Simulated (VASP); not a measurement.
# MoS2 (R3m) in VASP: single point with PBE

Aim: the single point of MoS2 with PBE.

All numbers are computed with VASP 6.6.1; they aren't measurements. Logs are shortened: lines on timing, memory, paths and dates and some standing lists are left out, and cuts for length are marked.

**1. The cell of the first run**

The structure is trigonal, space group R3m (No. 160). Conventional cell: a = 3.175 Å, b = 3.175 Å, c = 18.582 Å, α = 90.00°, β = 90.00°, γ = 120.00°. Within 3.2 Å of Mo (site symmetry 3m) lie 6 S at 2.40 Å and 6 Mo at 3.18 Å. Within 3.2 Å of S (site symmetry 3m) lie 3 Mo at 2.40 Å and 7 S at 3.11 to 3.18 Å. Within 3.2 Å of S (site symmetry 3m) lie 3 Mo at 2.40 Å and 7 S at 3.11 to 3.18 Å.

**2. Single point, PBE**

INCAR

```
PREC = Accurate
ENCUT = 500
EDIFF = 1E-6
ISMEAR = 0
SIGMA = 0.01
LREAL = False
LASPH = True
NELM = 120
ALGO = Normal
ISIF = 2
LWAVE = False
LCHARG = True
GGA = PE
LELF = True
LVHAR = True
NBANDS = 20
GGA_COMPAT = False
```

KPOINTS

```
regular mesh
0
Gamma
  6 6 6
```

POSCAR

```
MoS2
1.0
    1.5875903429      0.9165957119      6.1939280739
   -1.5875903429      0.9165957119      6.1939280739
    0.0000000000     -1.8331914237      6.1939280739
Mo S
1 2
Direct
    0.0000965174      0.0000965174      0.0000965174
    0.2497906778      0.2497906778      0.2497906778
    0.4171128049      0.4171128049      0.4171128049
```

Potentials or basis: VASP PAW PBE potentials, release 64 (Mo_sv, S).

The run is started by

```sh
$ cat potpaw_PBE.64/Mo_sv/POTCAR potpaw_PBE.64/S/POTCAR > POTCAR
$ mpirun -np 1 vasp_std > vasp.out
```

OUTCAR:

```text
PREC = Accurate
   ENCUT = 500
   EDIFF = 1E-6
   ISMEAR = 0
   LREAL = False
   LASPH = True
   NELM = 120
   ISIF = 2
   GGA = PE

 ion  position               nearest neighbor table
   1  0.000  0.000  0.000-   2 2.40   2 2.40   2 2.40   3 2.40   3 2.40   3 2.40
   2  0.250  0.250  0.250-   1 2.40   1 2.40   1 2.40
   3  0.417  0.417  0.417-   1 2.40   1 2.40   1 2.40

  LATTYP: Found a trigonal (rhomboedric) cell.
 ALAT       =     6.4595151351
 COS(alpha) =     0.8791888406

  Lattice vectors:

 A1 = (   1.5875903429,   0.9165957119,   6.1939280739)
 A2 = (  -1.5875903429,   0.9165957119,   6.1939280739)
 A3 = (   0.0000000000,  -1.8331914237,   6.1939280739)

Analysis of symmetry for initial positions (statically):
=====================================================================
 Subroutine PRICEL returns:
 Original cell was already a primitive cell.

 Routine SETGRP: Setting up the symmetry group for a
 trigonal (rhombohedral) supercell.

 Subroutine GETGRP returns: Found  6 space group operations
 (whereof  6 operations were pure point group operations)
 out of a pool of 12 trial point group operations.

The static configuration has the point symmetry C_3v.

Analysis of symmetry for dynamics (positions and initial velocities):
=====================================================================
 Subroutine PRICEL returns:
 Original cell was already a primitive cell.

 Routine SETGRP: Setting up the symmetry group for a
 trigonal (rhombohedral) supercell.

 Subroutine GETGRP returns: Found  6 space group operations
 (whereof  6 operations were pure point group operations)
 out of a pool of 12 trial point group operations.

The dynamic configuration has the point symmetry C_3v.

 Subroutine INISYM returns: Found  6 space group operations
 (whereof  6 operations are pure point group operations),
 and found     1 'primitive' translations

----------------------------------------------------------------------------------------

                                     Primitive cell

  volume of cell :      54.0796

  direct lattice vectors                    reciprocal lattice vectors
     1.587590343  0.916595712  6.193928074     0.314942707  0.181832257  0.053816145
    -1.587590343  0.916595712  6.193928074    -0.314942707  0.181832257  0.053816145
     0.000000000 -1.833191424  6.193928074     0.000000000 -0.363664513  0.053816145

  length of vectors
     6.459515135  6.459515135  6.459515135     0.367624884  0.367624884  0.367624884

  position of ions in fractional coordinates (direct lattice)
     0.000096517  0.000096517  0.000096517
     0.249790678  0.249790678  0.249790678
     0.417112805  0.417112805  0.417112805

  ion indices of the primitive-cell ions
   primitive index   ion index
                 1           1
                 2           2
                 3           3

----------------------------------------------------------------------------------------

 KPOINTS: regular mesh

Automatic generation of k-mesh.
 Grid dimensions read from file:
 generate k-points for:    6    6    6

 Generating k-lattice:

  Cartesian coordinates                     Fractional coordinates (reciprocal lattice)
     0.052490451  0.030305376  0.008969358     0.166666667 -0.000000000  0.000000000
    -0.052490451  0.030305376  0.008969358    -0.000000000  0.166666667  0.000000000
     0.000000000 -0.060610752  0.008969358     0.000000000  0.000000000  0.166666667

  Length of vectors
     0.061270814  0.061270814  0.061270814

  Shift w.r.t. Gamma in fractional coordinates (k-lattice)
     0.000000000  0.000000000  0.000000000

 Subroutine IBZKPT returns following result:
 ===========================================

 Found     32 irreducible k-points:

 Following reciprocal coordinates:
            Coordinates               Weight
  0.000000  0.000000  0.000000      1.000000
  0.166667  0.000000 -0.000000      6.000000
  0.333333 -0.000000  0.000000      6.000000
  0.500000 -0.000000 -0.000000      3.000000
  0.166667  0.166667 -0.000000      6.000000
  0.333333  0.166667  0.000000     12.000000
[... 16 lines left out ...]
  0.500000  0.500000  0.166667      6.000000
 -0.333333  0.500000  0.166667     12.000000
 [... further k-points ...]
   k-points           NKPTS =     32   k-points in BZ     NKDIM =     32   number of bands    NBANDS=     20
   number of dos      NEDOS =    301   number of ions     NIONS =      3
   total plane-waves  NPLWV = 110592
   dimension x,y,z NGX =    48 NGY =   48 NGZ =   48
   dimension x,y,z NGXF=    96 NGYF=   96 NGZF=   96
   ions per type =               1   2
   NGX,Y,Z   is equivalent  to a cutoff of  12.35, 12.35, 12.35 a.u.
   NGXF,Y,Z  is equivalent  to a cutoff of  24.71, 24.71, 24.71 a.u.
 SYSTEM =  unknown system
   PREC   = accura    normal or accurate (medium, high low for compatibility)
   ISTART =      0    job   : 0-new  1-cont  2-samecut
   ICHARG =      2    charge: 1-file 2-atom 10-const
   ISPIN  =      1    spin polarized calculation?
   LNONCOLLINEAR =      F non collinear calculations
   LSORBIT =      F    spin-orbit coupling
   LASPH  =      T    aspherical Exc in radial PAW
   ENCUT  =  500.0 eV  36.75 Ry    6.06 a.u.  11.78 11.78 11.78*2*pi/ulx,y,z
   NELM   =    120;   NELMIN=  2; NELMDL= -5     # of ELM steps
   EDIFF  = 0.1E-05   stopping-criterion for ELM
   LREAL  =      F    real-space projection
   EDIFFG = 0.1E-04   stopping-criterion for IOM
   NSW    =      0    number of steps for IOM
   IBRION =     -1    ionic relax: 0-MD 1-quasi-New 2-CG
   NFREE  =      0    steps in history (QN), initial steepest desc. (CG)
   ISIF   =      2    stress and relaxation
   ISYM   =      2    0-nonsym 1-usesym 2-fastsym
   POTIM  = 0.5000    time-step for ionic-motion
   TEBEG  =    0.0;   TEEND  =   0.0 temperature during run
   PSTRESS=    0.0 pullay stress
   NELECT =      26.0000    total number of electrons
   NUPDOWN=      -1.0000    fix difference up-down
   EMIN   =  10.00;   EMAX   =-10.00  energy-range for DOS
   EFERMI =   0.00;   METHOD = LEGACY
   ISMEAR =     0;   SIGMA  =   0.01  broadening in eV -4-tet -1-fermi 0-gaus
   EFERMI_NEDOS =   21; number of points for ismear=-14 and -15
   IALGO  =     38    algorithm
   IMIX   =      4    mixing-type and parameters
     AMIX     =   0.40;   BMIX     =  1.00
     AMIX_MAG =   1.60;   BMIX_MAG =  1.00
  volume/ion in A,a.u.               =      18.03       121.65
  Fermi-wavevector in a.u.,A,eV,Ry     =   1.282492  2.423559 22.378674  1.644786
  Thomas-Fermi vector in A             =   2.414800
   LORBIT       =      0    0 simple, 1 ext, 2 COOP (PROOUT), +10 PAW based schemes
   GGA     = PE    functional components
   LHFCALC =     F    Hartree Fock is set to
   AEXX    =    0.0000 exact exchange contribution
   IVDW    =     0    specifies the selected vdW correction
   LEPSILON=     F    determine dielectric tensor
   LRPA    =     F    only Hartree local field effects (RPA)
 non-spin polarized calculation
 Gauss-broadening in eV      SIGMA  =   0.01
  energy-cutoff  :      500.00
  volume of cell :       54.08
 maximum number of plane-waves:      1384
   NGX = 23   NGY = 23   NGZ = 23

 number of electron      25.9999998 magnetization

 Free energy of the ion-electron system (eV)
  ---------------------------------------------------
  ext. energy  EPLUGINS =         0.00000000
  ---------------------------------------------------
  free energy    TOTEN  =       -21.81286094 eV

  energy without entropy =      -21.81286094  energy(sigma->0) =      -21.81286094

 E-fermi :   7.6314     XC(G=0): -10.7471

 val. band max:        7.3988630844   @ k =   0.5000   0.5000   0.5000
 cond. band min:       8.3676090552   @ k =  -0.1667   0.1667   0.0000
 fundamental gap:      0.9687459708
 Fermi energy:         7.6314305730

 k-point     1 :       0.0000    0.0000    0.0000
  band No.  band energies     occupation
      1     -54.1368      2.00000
      2     -28.2885      2.00000
      3     -28.0723      2.00000
      4     -28.0723      2.00000
      5      -7.5591      2.00000
      6      -5.9111      2.00000
[... 12 lines left out ...]
     19      15.5266      0.00000
     20      15.8816      0.00000

 k-point     2 :       0.1667    0.0000   -0.0000
  band No.  band energies     occupation
      1     -54.1271      2.00000
      2     -28.2693      2.00000
      3     -28.1699      2.00000
      4     -28.0945      2.00000
      5      -7.1513      2.00000
      6      -5.7816      2.00000
[... 12 lines left out ...]
     19      16.0246      0.00000
     20      16.5694      0.00000

 k-point     3 :       0.3333   -0.0000    0.0000
  band No.  band energies     occupation
      1     -54.1077      2.00000
      2     -28.3607      2.00000
      3     -28.2306      2.00000
      4     -28.1387      2.00000
      5      -6.1937      2.00000
      6      -5.4835      2.00000
[... 12 lines left out ...]
     19      14.8218      0.00000
     20      15.2216      0.00000

 k-point     4 :       0.5000   -0.0000   -0.0000
  band No.  band energies     occupation
      1     -54.0980      2.00000
      2     -28.4541      2.00000
      3     -28.2112      2.00000
      4     -28.1607      2.00000
      5      -5.5882      2.00000
      6      -5.3148      2.00000
[... 12 lines left out ...]
     19      14.2553      0.00000
     20      14.8014      0.00000

 k-point     5 :       0.1667    0.1667   -0.0000
  band No.  band energies     occupation
      1     -54.1271      2.00000
      2     -28.2693      2.00000
      3     -28.1699      2.00000
      4     -28.0945      2.00000
      5      -7.1349      2.00000
      6      -5.8095      2.00000
[... 12 lines left out ...]
     19      16.0888      0.00000
     20      16.4726      0.00000
[... 353 lines left out ...]
      6      -5.3706      2.00000
[... 12 lines left out ...]
     19      15.8396      0.00000
     20      16.0703      0.00000

 k-point    22 :      -0.1667    0.3333    0.1667
  band No.  band energies     occupation
      1     -54.0980      2.00000
      2     -28.4065      2.00000
      3     -28.2112      2.00000
      4     -28.2102      2.00000
      5      -5.6060      2.00000
      6      -5.3047      2.00000
[... 12 lines left out ...]
     19      15.5043      0.00000
     20      16.0779      0.00000

 k-point    23 :       0.5000    0.5000    0.1667
  band No.  band energies     occupation
      1     -54.1077      2.00000
      2     -28.3607      2.00000
      3     -28.2307      2.00000
      4     -28.1387      2.00000
      5      -6.0478      2.00000
      6      -5.6654      2.00000
[... 12 lines left out ...]
     19      15.0658      0.00000
     20      15.9990      0.00000

 k-point    24 :      -0.3333    0.5000    0.1667
  band No.  band energies     occupation
      1     -54.0980      2.00000
      2     -28.4065      2.00000
      3     -28.2113      2.00000
      4     -28.2102      2.00000
      5      -5.5097      2.00000
      6      -5.4096      2.00000
[... 12 lines left out ...]
     19      15.5691      0.00000
     20      15.9409      0.00000

 [... further k-points ...]

------------------------ aborting loop because EDIFF is reached ----------------------------------------

  FORCE on cell =-STRESS in cart. coord.  units (eV):
  Direction    XX          YY          ZZ          XY          YZ          ZX
  --------------------------------------------------------------------------------------
  -------------------------------------------------------------------------------------
  Total        0.6112409      0.6112409      1.0692195      0.0000000      0.0000000      0.0000000
  in kB       18.1087859     18.1087859     31.6769813      0.0000000      0.0000000      0.0000000
  external PRESSURE =      22.6315177 kB  Pullay stress =       0.0000000 kB

 VOLUME and BASIS-vectors are now :
 -----------------------------------------------------------------------------
  energy-cutoff  :      500.00
  volume of cell :       54.08
      direct lattice vectors                 reciprocal lattice vectors
     1.587590343  0.916595712  6.193928074     0.314942707  0.181832257  0.053816145
    -1.587590343  0.916595712  6.193928074    -0.314942707  0.181832257  0.053816145
     0.000000000 -1.833191424  6.193928074     0.000000000 -0.363664513  0.053816145

 POSITION                                       TOTAL-FORCE (eV/Angst)
 -----------------------------------------------------------------------------------
      0.00000      0.00000      0.00179         0.000000      0.000000      0.001380
      0.00000      0.00000      4.64156         0.000000     -0.000000     -0.102821
      0.00000      0.00000      7.75070         0.000000      0.000000      0.101441
 -----------------------------------------------------------------------------------
    total drift:                               -0.000000      0.000000      0.000005

  FREE ENERGIE OF THE ION-ELECTRON SYSTEM (eV)
  ---------------------------------------------------
  free  energy   TOTEN  =       -21.8128609425 eV

  energy  without entropy=      -21.8128609425  energy(sigma->0) =      -21.81286094
```

Wall time 56 s (1 thread of Intel Xeon 8481C, shared host); peak memory 0.31 GiB.

What came out:

```yaml
Free_energy: -21.8129 eV
Pressure: 2.3 GPa
Largest_force: 0.103 eV/Å
Band_gap_on_the_k_mesh: 0.97 eV (least direct gap 1.69 eV)
```

Forces on the atoms (eV/Å):
```
Mo   0.000  0.000  0.001
S    0.000  0.000 -0.103
S    0.000  0.000  0.101
```

Stress tensor (GPa, compression positive):
```
1.81 0.00 0.00
0.00 1.81 0.00
0.00 0.00 3.17
```

Levels at points of the mesh, in eV from the valence-band top:
```csv
k point,band 10,band 11,band 12,band 13,band 14,band 15,band 16,band 17
"(0.00, 0.00, 0.00)",-2.23,-2.23,-1.25,-1.12,2.04,2.04,2.41,2.41
"(0.50, 0.00, 0.00)",-3.93,-2.33,-1.60,-1.42,1.60,2.02,3.46,3.47
"(0.50, 0.50, 0.00)",-3.86,-2.87,-1.78,-1.26,1.56,2.14,3.02,3.86
"(0.50, 0.50, 0.50)",-3.35,-2.21,-2.21,0.00,2.13,2.13,2.29,2.29
```

A k mesh can miss the band edges.
